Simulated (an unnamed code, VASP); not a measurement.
AgCl: VASP beside the unnamed code

The input INCAR:

```
SYSTEM = AgCl
ALGO = Normal ; EDIFF = 1E-7
EDIFFG = -0.005 ; ENCUT = 500
GGA = CA ; GGA_COMPAT = .FALSE.
IBRION = 2 ; ISIF = 3
ISMEAR = 0 ; LASPH = .TRUE.
LCHARG = .FALSE. ; LREAL = .FALSE.
LWAVE = .FALSE. ; NELM = 120
NELMIN = 4 ; NSW = 100
PREC = Accurate ; SIGMA = 0.02
```

Contents of KPOINTS:

```
k-points
0
G
  8 8 8
  0 0 0
```

POSCAR

```
AgCl
1.0
    0.0000000000      2.7731500000      2.7731500000
    2.7731500000      0.0000000000      2.7731500000
    2.7731500000      2.7731500000      0.0000000000
Ag Cl
1 1
Direct
    0.5000000000      0.5000000000      0.5000000000
    0.0000000000      0.0000000000      0.0000000000
```

Input for the unnamed code:

```yaml
crystal:
  lattice:
    - [0.0, 2.77315, 2.77315]
    - [2.77315, 0.0, 2.77315]
    - [2.77315, 2.77315, 0.0]
  atoms:
    - { symbol: Ag, position: [0.5, 0.5, 0.5] }
    - { symbol: Cl, position: [0.0, 0.0, 0.0] }
basis:
  ecutwfc: 420
kpoints:
  mp_grid: { grid: [8, 8, 8] }
hamiltonian:
  xc: lda
  pseudopotentials: { kind: paw }
scf:
  occupations: { method: gaussian, width: 0.02 }
output:
  forces: true
  stress: true
  eigenvalues: true
  write_density: true
  write_potential: true
  elf: true
  volumetric_format: npy
relax:
  adjacent_minimum: "off"
  f_tol: 0.005
  max_steps: 80
  cell: { stress_tol: 0.05 }
```

Alike in both runs: task relaxation of cell and atoms; functional LDA; k mesh 8 × 8 × 8; occupations gaussian, width 0.02 eV; no spin polarisation.

|  | VASP | unnamed code |
| --- | --- | --- |
| version | VASP 6.6.1 | unnamed code |
| potentials or method | VASP PAW LDA potentials, release 64 (Ag, Cl) | scalar-relativistic, plane waves, PAW |
| plane-wave cutoff (eV) | 500 | 420 |
| valence electrons in the cell | 18 | 26 |

|  | VASP | unnamed code | unnamed code less VASP |
| --- | --- | --- | --- |
| gap on the k mesh at the Fermi level, each at its own relaxed structure (eV) | 0.65 | 0.63 | -0.028 |
| relaxed volume (Å³/atom) | 19.19 | 19.19 | 0.000 |
| relaxed length of the cell vector where the two differ most in proportion (Å) | 3.786 | 3.786 | 0.0000 |

LDA's correlation is that of Perdew and Zunger in VASP and of Perdew and Wang (1992) in the unnamed code. VASP's potentials hold 18 valence electrons a cell and the unnamed code's 26, so a difference there can come from the potentials and not from the codes.

Run times:

- unnamed code: 13 s of wall time on 1 thread of an Arm Neoverse N1, started by `dft run input.yaml --threads 1 --pin off --max-ram 2048MiB --backend cpu --events-out ev --progress --plain --runs-dir out`.

Each time is that of a single run on a host shared with other jobs, which can slow it. The unnamed code's time covers its whole relaxation, of 5 steps. The unnamed code was a development build.
